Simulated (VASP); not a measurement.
A run of VASP 6.6.1:

POSCAR

```
Si
1.0
    0.0000000000      2.7176467009      2.7176467009
    2.7176467009      0.0000000000      2.7176467009
    2.7176467009      2.7176467009      0.0000000000
Si
2
Direct
    0.0000000000      0.0000000000      0.0000000000
    0.2500000000      0.2500000000      0.2500000000
```

INCAR.step1

```
SYSTEM = Si
ALGO     = Normal         ! electronic algorithm
EDIFF    = 1E-5           ! SCF threshold, eV
ENCUT    = 550            ! plane-wave cutoff, eV
GGA      = PE             ! functional
GGA_COMPAT= .False.      
ISMEAR   = 0              ! smearing method
LASPH    = .True.         ! aspherical terms in the spheres
LCHARG   = .False.        ! write CHGCAR
LREAL    = .False.        ! projectors in reciprocal space
LWAVE    = .True.         ! write WAVECAR
NBANDS   = 11             ! bands
NELM     = 120            ! most SCF steps
PREC     = Accurate       ! precision mode
SIGMA    = 0.02           ! smearing width, eV
```

The input INCAR.step2:

```
SYSTEM = Si
ALGO     = Normal         ! electronic algorithm
BPARAM   = 11.95        
CPARAM   = 0.0093       
EDIFF    = 1E-6           ! SCF threshold, eV
ENCUT    = 550            ! plane-wave cutoff, eV
GGA_COMPAT= .False.      
ISIF     = 2              ! what is computed and relaxed
ISMEAR   = 0              ! smearing method
ISTART   = 1            
IVDW_NL  = 2            
LASPH    = .True.         ! aspherical terms in the spheres
LCHARG   = .True.         ! write CHGCAR
LELF     = .True.         ! ELF
LMIXTAU  = .True.       
LREAL    = .False.        ! projectors in reciprocal space
LUSE_VDW = .True.       
LVHAR    = .True.       
LWAVE    = .False.        ! write WAVECAR
METAGGA  = R2SCAN         ! meta-GGA
NBANDS   = 11             ! bands
NELM     = 120            ! most SCF steps
PREC     = Accurate       ! precision mode
SIGMA    = 0.02           ! smearing width, eV
```

Contents of KPOINTS:

```
k-points
0
Gamma
  10 10 10
  0 0 0
```

Potentials or basis: VASP PAW PBE potentials, release 64 (Si).

Command:

```bash
$ cat potpaw_PBE.64/Si/POTCAR > POTCAR
$ cp INCAR.step1 INCAR
$ mpirun -np 1 vasp_std > vasp.out
$ cp INCAR.step2 INCAR
$ mpirun -np 1 vasp_std > vasp.out
```

Hardware: 1 thread of Intel Xeon 8481C (shared host).

Estimate the wall time of this run.

Run time: 2.1 min on 1 thread of Intel Xeon 8481C, on a shared host, peak memory 0.28 GiB. Counts: k points 47.
